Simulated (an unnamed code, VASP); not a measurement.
# W in VASP and in the unnamed code

The input INCAR:

```
ALGO     = Fast           # electronic algorithm
EDIFF    = 1E-6           # SCF threshold, eV
ENCUT    = 520            # plane-wave cutoff, eV
GGA      = PE             # functional
ISIF     = 2              # what is computed and relaxed
ISMEAR   = 0              # smearing method
LASPH    = True           # aspherical terms in the spheres
LCHARG   = False          # write CHGCAR
LREAL    = False          # projectors in reciprocal space
LWAVE    = False          # write WAVECAR
NBANDS   = 66             # bands
NELM     = 60             # most SCF steps
PREC     = Accurate       # precision mode
SIGMA    = 0.15           # smearing width, eV
```

File KPOINTS:

```
k-points
0
Gamma
  10 10 10
```

File POSCAR:

```
W
1.0
   -3.1946000000     -3.1946000000      3.1946000000
   -3.1946000000      3.1946000000     -3.1946000000
    3.1946000000     -3.1946000000     -3.1946000000
W
8
Direct
    0.5120544866      0.5000000000      0.5000000000
    0.0000000000      0.5000000000      0.5000000000
    0.5000000000      0.0000000000      0.5000000000
    0.0000000000      0.0000000000      0.5000000000
    0.5000000000      0.5000000000      0.0000000000
    0.0000000000      0.5000000000      0.0000000000
    0.5000000000      0.0000000000      0.0000000000
    0.0000000000      0.0000000000      0.0000000000
```

Input for the unnamed code:

```yaml
crystal:
  lattice:
    - [-3.1946, -3.1946, 3.1946]
    - [-3.1946, 3.1946, -3.1946]
    - [3.1946, -3.1946, -3.1946]
  atoms:
    - { symbol: W, position: [0.5120544866, 0.5, 0.5] }
    - { symbol: W, position: [0.0, 0.5, 0.5] }
    - { symbol: W, position: [0.5, 0.0, 0.5] }
    - { symbol: W, position: [0.0, 0.0, 0.5] }
    - { symbol: W, position: [0.5, 0.5, 0.0] }
    - { symbol: W, position: [0.0, 0.5, 0.0] }
    - { symbol: W, position: [0.5, 0.0, 0.0] }
    - { symbol: W, position: [0.0, 0.0, 0.0] }
basis:
  ecutwfc: 420
kpoints:
  mp_grid: { grid: [10, 10, 10] }
hamiltonian:
  xc: pbe
scf:
  occupations: { method: gaussian, width: 0.15 }
output:
  forces: true
  stress: true
  eigenvalues: true
```

Alike in both runs: task single point; functional PBE; k mesh 10 × 10 × 10; occupations gaussian, width 0.15 eV; no spin polarisation.

|  | VASP | unnamed code |
| --- | --- | --- |
| version | VASP 6.6.1 | unnamed code |
| potentials or method | VASP PAW PBE potentials, release 64 (W_sv) | scalar-relativistic, plane waves, PAW |
| plane-wave cutoff (eV) | 520 | 420 |
| valence electrons in the cell | 112 | 112 |

|  | VASP | unnamed code | unnamed code less VASP |
| --- | --- | --- | --- |
| gap on the k mesh at the Fermi level (eV) | none | none | - |
| pressure (GPa) | -2.5 | -2.9 | -0.47 |
| rms of the force components (eV/Å) | 0.262 | 0.260 | -0.0021 |

Atom by atom the forces differ by 0.002 eV/Å (rms over components). A gap of «none» marks a metal or a gap that the smearing closes.

Spin-orbit coupling is off throughout.

Cost of the runs:

|  | VASP | unnamed code |
| --- | --- | --- |
| wall time | not given | 61 s |
| run on | 1 core | 2 threads |
| processor | Intel Xeon 6975P-C (Granite Rapids) | Intel Xeon at 2.5 GHz (Skylake/Cascade Lake) |
| launch command | `mpirun -np 1 vasp_std > vasp.out` | `dft run input.yaml --threads 2 --pin off --max-ram 5120MiB --backend cpu --events-out ev --progress --plain --runs-dir out` |

Each time is that of a single run on a shared host, so it is rough. A time includes anything else that the run computed. The unnamed code was a development build. These times show the scale of the cost.
